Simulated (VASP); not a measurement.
# Y (Im-3m) in VASP: further runs

Runs on Y. Level: r2SCAN. Tasks: single point.

All numbers are computed with VASP 6.6.1; they aren't measurements. Logs are shortened: lines on timing, memory, paths and dates and some standing lists are left out, and cuts for length are marked.

## 1. The cell of the first run

It takes space group Im-3m (No. 229, cubic). The conventional cell has a = 4.054 Å, b = 4.054 Å, c = 4.054 Å, α = 90.00°, β = 90.00°, γ = 90.00°. Y (site symmetry m-3m) has 14 Y at 3.51 to 4.05 Å within 4.6 Å.

This isn't the form of Y at room conditions, which is hcp.

## 2. Single point, r2SCAN

Contents of POSCAR:

```
Y
1.0
   -2.0268368670      2.0268368670      2.0268368670
    2.0268368670     -2.0268368670      2.0268368670
    2.0268368670      2.0268368670     -2.0268368670
Y
1
Direct
    0.0000000000      0.0000000000      0.0000000000
```

Contents of INCAR.step1:

```
SYSTEM = Y
PREC = Accurate
ENCUT = 520
ISMEAR = 0
SIGMA = 0.05
LREAL = .FALSE.
LASPH = .TRUE.
NELM = 100
NBANDS = 12
GGA = PE
ALGO = Normal
EDIFF = 1E-4
LWAVE = .TRUE.
LCHARG = .FALSE.
```

Contents of INCAR.step2:

```
SYSTEM = Y
PREC = Accurate
ENCUT = 520
EDIFF = 1E-6
ISMEAR = 0
SIGMA = 0.05
LREAL = .FALSE.
LASPH = .TRUE.
NELM = 100
ALGO = Normal
ISIF = 2
LWAVE = .FALSE.
LCHARG = .FALSE.
METAGGA = R2SCAN
LMIXTAU = .TRUE.
NBANDS = 12
ISTART = 1
```

Contents of KPOINTS:

```
regular mesh
0
G
  15 15 15
  0 0 0
```

Potentials or basis: VASP PAW PBE potentials, release 64 (Y_sv).

The run is started by

```console
$ cat potpaw_PBE.64/Y_sv/POTCAR > POTCAR
$ cp INCAR.step1 INCAR
$ mpirun -np 1 vasp_std > vasp.out
$ cp INCAR.step2 INCAR
$ mpirun -np 1 vasp_std > vasp.out
```

OUTCAR:

```text
SYSTEM = Y
   PREC = Accurate
   ENCUT = 520
   EDIFF = 1E-6
   ISMEAR = 0
   LREAL = .FALSE.
   LASPH = .TRUE.
   NELM = 100
   ISIF = 2
   METAGGA = R2SCAN
   ISTART = 1

 ion  position               nearest neighbor table
   1  0.000  0.000  0.000-

  LATTYP: Found a body centered cubic cell.
 ALAT       =     4.0536737340

  Lattice vectors:

 A1 = (  -2.0268368670,   2.0268368670,   2.0268368670)
 A2 = (   2.0268368670,  -2.0268368670,   2.0268368670)
 A3 = (   2.0268368670,   2.0268368670,  -2.0268368670)

Analysis of symmetry for initial positions (statically):
=====================================================================
 Subroutine PRICEL returns:
 Original cell was already a primitive cell.

 Routine SETGRP: Setting up the symmetry group for a
 body centered cubic supercell.

 Subroutine GETGRP returns: Found 48 space group operations
 (whereof 48 operations were pure point group operations)
 out of a pool of 48 trial point group operations.

The static configuration has the point symmetry O_h .

Analysis of symmetry for dynamics (positions and initial velocities):
=====================================================================
 Subroutine PRICEL returns:
 Original cell was already a primitive cell.

 Routine SETGRP: Setting up the symmetry group for a
 body centered cubic supercell.

 Subroutine GETGRP returns: Found 48 space group operations
 (whereof 48 operations were pure point group operations)
 out of a pool of 48 trial point group operations.

The dynamic configuration has the point symmetry O_h .

 Subroutine INISYM returns: Found 48 space group operations
 (whereof 48 operations are pure point group operations),
 and found     1 'primitive' translations

----------------------------------------------------------------------------------------

                                     Primitive cell

  volume of cell :      33.3055

  direct lattice vectors                    reciprocal lattice vectors
    -2.026836867  2.026836867  2.026836867     0.000000000  0.246689809  0.246689809
     2.026836867 -2.026836867  2.026836867     0.246689809  0.000000000  0.246689809
     2.026836867  2.026836867 -2.026836867     0.246689809  0.246689809  0.000000000

  length of vectors
     3.510584432  3.510584432  3.510584432     0.348872074  0.348872074  0.348872074

  position of ions in fractional coordinates (direct lattice)
     0.000000000  0.000000000  0.000000000

  ion indices of the primitive-cell ions
   primitive index   ion index
                 1           1

----------------------------------------------------------------------------------------

 KPOINTS: regular mesh

Automatic generation of k-mesh.
 Grid dimensions read from file:
 generate k-points for:   15   15   15

 Generating k-lattice:

  Cartesian coordinates                     Fractional coordinates (reciprocal lattice)
     0.000000000  0.016445987  0.016445987     0.066666667  0.000000000  0.000000000
     0.016445987  0.000000000  0.016445987     0.000000000  0.066666667  0.000000000
     0.016445987  0.016445987  0.000000000     0.000000000  0.000000000  0.066666667

  Length of vectors
     0.023258138  0.023258138  0.023258138

  Shift w.r.t. Gamma in fractional coordinates (k-lattice)
     0.000000000  0.000000000  0.000000000

 Subroutine IBZKPT returns following result:
 ===========================================

 Found    120 irreducible k-points:

 Following reciprocal coordinates:
            Coordinates               Weight
  0.000000  0.000000  0.000000      1.000000
  0.066667  0.000000  0.000000     12.000000
  0.133333  0.000000  0.000000     12.000000
  0.200000  0.000000  0.000000     12.000000
  0.266667  0.000000  0.000000     12.000000
  0.333333  0.000000  0.000000     12.000000
[... 16 lines left out ...]
  0.333333  0.200000 -0.000000     48.000000
  0.400000  0.200000 -0.000000     24.000000
 [... further k-points ...]
   k-points           NKPTS =    120   k-points in BZ     NKDIM =    120   number of bands    NBANDS=     12
   number of dos      NEDOS =    301   number of ions     NIONS =      1
   total plane-waves  NPLWV =  21952
   dimension x,y,z NGX =    28 NGY =   28 NGZ =   28
   dimension x,y,z NGXF=    56 NGYF=   56 NGZF=   56
   ions per type =               1
   NGX,Y,Z   is equivalent  to a cutoff of  13.26, 13.26, 13.26 a.u.
   NGXF,Y,Z  is equivalent  to a cutoff of  26.52, 26.52, 26.52 a.u.
 SYSTEM =  Y
   PREC   = accura    normal or accurate (medium, high low for compatibility)
   ISTART =      1    job   : 0-new  1-cont  2-samecut
   ICHARG =      0    charge: 1-file 2-atom 10-const
   ISPIN  =      1    spin polarized calculation?
   LNONCOLLINEAR =      F non collinear calculations
   LSORBIT =      F    spin-orbit coupling
   LASPH  =      T    aspherical Exc in radial PAW
   ENCUT  =  520.0 eV  38.22 Ry    6.18 a.u.   6.53  6.53  6.53*2*pi/ulx,y,z
   NELM   =    100;   NELMIN=  2; NELMDL=  0     # of ELM steps
   EDIFF  = 0.1E-05   stopping-criterion for ELM
   LREAL  =      F    real-space projection
   EDIFFG = 0.1E-04   stopping-criterion for IOM
   NSW    =      0    number of steps for IOM
   IBRION =     -1    ionic relax: 0-MD 1-quasi-New 2-CG
   NFREE  =      0    steps in history (QN), initial steepest desc. (CG)
   ISIF   =      2    stress and relaxation
   ISYM   =      2    0-nonsym 1-usesym 2-fastsym
   POTIM  = 0.5000    time-step for ionic-motion
   TEBEG  =    0.0;   TEEND  =   0.0 temperature during run
   PSTRESS=    0.0 pullay stress
   NELECT =      11.0000    total number of electrons
   NUPDOWN=      -1.0000    fix difference up-down
   EMIN   =  10.00;   EMAX   =-10.00  energy-range for DOS
   EFERMI =   0.00;   METHOD = LEGACY
   ISMEAR =     0;   SIGMA  =   0.05  broadening in eV -4-tet -1-fermi 0-gaus
   EFERMI_NEDOS =   21; number of points for ismear=-14 and -15
   IALGO  =     38    algorithm
   IMIX   =      4    mixing-type and parameters
     AMIX     =   0.40;   BMIX     =  1.00
     AMIX_MAG =   1.60;   BMIX_MAG =  1.00
  volume/ion in A,a.u.               =      33.31       224.76
  Fermi-wavevector in a.u.,A,eV,Ry     =   1.131619  2.138450 17.423101  1.280562
  Thomas-Fermi vector in A             =   2.268318
   LORBIT       =      0    0 simple, 1 ext, 2 COOP (PROOUT), +10 PAW based schemes
   METAGGA = R2SCAN    functional components
   LHFCALC =     F    Hartree Fock is set to
   AEXX    =    0.0000 exact exchange contribution
   IVDW    =     0    specifies the selected vdW correction
   LEPSILON=     F    determine dielectric tensor
   LRPA    =     F    only Hartree local field effects (RPA)
 non-spin polarized calculation
 Gauss-broadening in eV      SIGMA  =   0.05
  energy-cutoff  :      520.00
  volume of cell :       33.31
 maximum number of plane-waves:       935
 NGX is ok and might be reduce to    28

 number of electron      11.0000000 magnetization

 Free energy of the ion-electron system (eV)
  ---------------------------------------------------
  ext. energy  EPLUGINS =         0.00000000
  ---------------------------------------------------
  free energy    TOTEN  =       -20.17286997 eV

  energy without entropy =      -20.16958338  energy(sigma->0) =      -20.17122668

 E-fermi :   3.1306     XC(G=0): -10.0021

 val. band max:        3.1201421242   @ k =   0.3333   0.2000   0.1333
 cond. band min:       3.1481919528   @ k =   0.2667   0.1333   0.1333
 fundamental gap:      0.0280498286
 Fermi energy:         3.1305888775

 k-point     1 :       0.0000    0.0000    0.0000
  band No.  band energies     occupation
      1     -41.3108      2.00000
      2     -20.3535      2.00000
      3     -20.3535      2.00000
      4     -20.3535      2.00000
      5      -1.9000      2.00000
      6       5.0887      0.00000
      7       5.0887      0.00000
      8       5.0887      0.00000
      9       6.9095      0.00000
     10       6.9095      0.00000
     11      13.7605      0.00000
     12      13.7605      0.00000

 k-point     2 :       0.0667    0.0000    0.0000
  band No.  band energies     occupation
      1     -41.3079      2.00000
      2     -20.3782      2.00000
      3     -20.3610      2.00000
      4     -20.3537      2.00000
      5      -1.7816      2.00000
      6       4.9956      0.00000
      7       5.0411      0.00000
      8       5.2009      0.00000
      9       6.7686      0.00000
     10       6.9060      0.00000
     11      13.8724      0.00000
     12      13.9925      0.00000

 k-point     3 :       0.1333    0.0000    0.0000
  band No.  band energies     occupation
      1     -41.2997      2.00000
      2     -20.4474      2.00000
      3     -20.3821      2.00000
      4     -20.3541      2.00000
      5      -1.4385      2.00000
      6       4.7505      0.00000
      7       4.8341      0.00000
      8       5.5331      0.00000
      9       6.5446      0.00000
     10       6.9082      0.00000
     11      14.1037      0.00000
     12      14.6504      0.00000

 k-point     4 :       0.2000    0.0000    0.0000
  band No.  band energies     occupation
      1     -41.2875      2.00000
      2     -20.5475      2.00000
      3     -20.4130      2.00000
      4     -20.3549      2.00000
      5      -0.9082      2.00000
      6       4.4207      0.00000
      7       4.4277      0.00000
      8       6.0713      0.00000
      9       6.5075      0.00000
     10       6.9437      0.00000
     11      14.0812      0.00000
     12      14.9758      0.00000

 k-point     5 :       0.2667    0.0000    0.0000
  band No.  band energies     occupation
      1     -41.2735      2.00000
      2     -20.6599      2.00000
      3     -20.4481      2.00000
      4     -20.3557      2.00000
      5      -0.2608      2.00000
      6       3.9557      0.00000
      7       4.0995      0.00000
      8       6.6416      0.00000
      9       6.7883      0.00000
     10       7.0363      0.00000
     11      13.4954      0.00000
     12      14.1688      0.00000
[... 228 lines left out ...]
      1     -41.2568      2.00000
      2     -20.7452      2.00000
      3     -20.4982      2.00000
      4     -20.3958      2.00000
      5       0.6681      2.00000
      6       3.3747      0.00000
      7       3.8223      0.00000
      8       6.4300      0.00000
      9       7.4646      0.00000
     10       7.9342      0.00000
     11      12.6037      0.00000
     12      14.1340      0.00000

 k-point    22 :       0.2667    0.2000    0.0000
  band No.  band energies     occupation
      1     -41.2469      2.00000
      2     -20.7918      2.00000
      3     -20.5471      2.00000
      4     -20.4031      2.00000
      5       1.2859      2.00000
      6       3.1176      1.28565
      7       3.6473      0.00000
      8       6.6111      0.00000
      9       7.4802      0.00000
     10       8.7890      0.00000
     11      11.6893      0.00000
     12      13.3854      0.00000

 k-point    23 :       0.3333    0.2000   -0.0000
  band No.  band energies     occupation
      1     -41.2402      2.00000
      2     -20.8189      2.00000
      3     -20.5857      2.00000
      4     -20.4065      2.00000
      5       1.7075      2.00000
      6       3.0844      1.80827
      7       3.4774      0.00000
      8       6.7583      0.00000
      9       7.5078      0.00000
     10       9.5797      0.00000
     11      10.8544      0.00000
     12      12.6971      0.00000

 k-point    24 :       0.4000    0.2000   -0.0000
  band No.  band energies     occupation
      1     -41.2378      2.00000
      2     -20.8275      2.00000
      3     -20.6005      2.00000
      4     -20.4076      2.00000
      5       1.8344      2.00000
      6       3.2101      0.02459
      7       3.3261      0.00000
      8       6.7841      0.00000
      9       7.5725      0.00000
     10       9.9698      0.00000
     11      10.4743      0.00000
     12      12.3803      0.00000

 [... further k-points ...]

------------------------ aborting loop because EDIFF is reached ----------------------------------------

  FORCE on cell =-STRESS in cart. coord.  units (eV):
  Direction    XX          YY          ZZ          XY          YZ          ZX
  --------------------------------------------------------------------------------------
  -------------------------------------------------------------------------------------
  Total        0.1042037      0.1042037      0.1042037     -0.0000000      0.0000000      0.0000000
  in kB        5.0127646      5.0127646      5.0127646     -0.0000000      0.0000000      0.0000000
  external PRESSURE =       5.0127646 kB  Pullay stress =       0.0000000 kB

 VOLUME and BASIS-vectors are now :
 -----------------------------------------------------------------------------
  energy-cutoff  :      520.00
  volume of cell :       33.31
      direct lattice vectors                 reciprocal lattice vectors
    -2.026836867  2.026836867  2.026836867     0.000000000  0.246689809  0.246689809
     2.026836867 -2.026836867  2.026836867     0.246689809  0.000000000  0.246689809
     2.026836867  2.026836867 -2.026836867     0.246689809  0.246689809  0.000000000

 POSITION                                       TOTAL-FORCE (eV/Angst)
 -----------------------------------------------------------------------------------
      0.00000      0.00000      0.00000        -0.000000      0.000000     -0.000000
 -----------------------------------------------------------------------------------
    total drift:                                0.000000      0.000000      0.000000

  FREE ENERGIE OF THE ION-ELECTRON SYSTEM (eV)
  ---------------------------------------------------
  free  energy   TOTEN  =       -20.1728699723 eV

  energy  without entropy=      -20.1695833808  energy(sigma->0) =      -20.17122668
```

It took 2.5 min on 1 thread of AMD EPYC 9R45 (Zen 5), shared host; peak memory 0.19 GiB.

Results:

- Free energy: -20.1729 eV
- Pressure: 0.5 GPa
- Band gap on the k mesh: zero (an odd number of electrons rules out a gap without spin polarisation)

Levels at points of the mesh, in eV from the Fermi level:
| k point | band 3 | band 4 | band 5 | band 6 | band 7 | band 8 |
| --- | --- | --- | --- | --- | --- | --- |
| (0.00, 0.00, 0.00) | -23.48 | -23.48 | -5.03 | 1.96 | 1.96 | 1.96 |

Caveat: the PAW data sets were made with another functional, which shifts forces and pressure a little.

[end of part 1 of 2]

The gap in the log of VASP goes by the Fermi energy; the results here count the filled bands.